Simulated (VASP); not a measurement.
A run of VASP 6.6.1 is set up as follows.

File INCAR:

```
SYSTEM = Os
PREC = Accurate
ENCUT = 520
EDIFF = 1E-8
ISMEAR = -1
SIGMA = 0.05
LREAL = .FALSE.
LASPH = .TRUE.
NELM = 120
ALGO = Normal
ISIF = 2
LWAVE = .FALSE.
LCHARG = .FALSE.
GGA = PS
LEFG = .TRUE.
NBANDS = 15
GGA_COMPAT = .FALSE.
```

KPOINTS

```
regular mesh
0
G
  15 15 9
  0 0 0
```

Contents of POSCAR:

```
Os
1.0
    2.7566968678      0.0000000000      0.0000000000
   -1.3783484340      2.3873695181      0.0000000000
    0.0000000000      0.0000000000      4.3554016190
Os
2
Direct
    0.3333333333      0.6666666667      0.2500000000
    0.6666666667      0.3333333333      0.7500000000
```

Potentials or basis: VASP PAW PBE potentials, release 64 (Os).

The run is started by

```sh
$ cat potpaw_PBE.64/Os/POTCAR > POTCAR
$ mpirun -np 1 vasp_std > vasp.out
```

**Question.** Predict the band gap on the k mesh.

**Answer.** Zero (bands 8 and 9 overlap by 3.68 eV).

**Question.** Estimate the pressure.

**Answer.** -12.4 GPa.

Stress tensor (GPa, compression positive):
```
-12.35   0.00   0.00
  0.00 -12.35   0.00
  0.00   0.00 -12.65
```

Caveat: the cell stands under tension; without QUAD_EFG the Cq values of the log hold for a quadrupole moment of 1 mb, not for the nuclei; the PAW data sets were made with another functional, which shifts forces and pressure a little; spin-orbit coupling is left out, which moves the levels of the heavy elements.

Run time: the VASP run behind this (2 atoms in its input) needed 63 s on one MPI rank of Intel Xeon (Emerald Rapids). The host was shared with other jobs, which can slow a run.
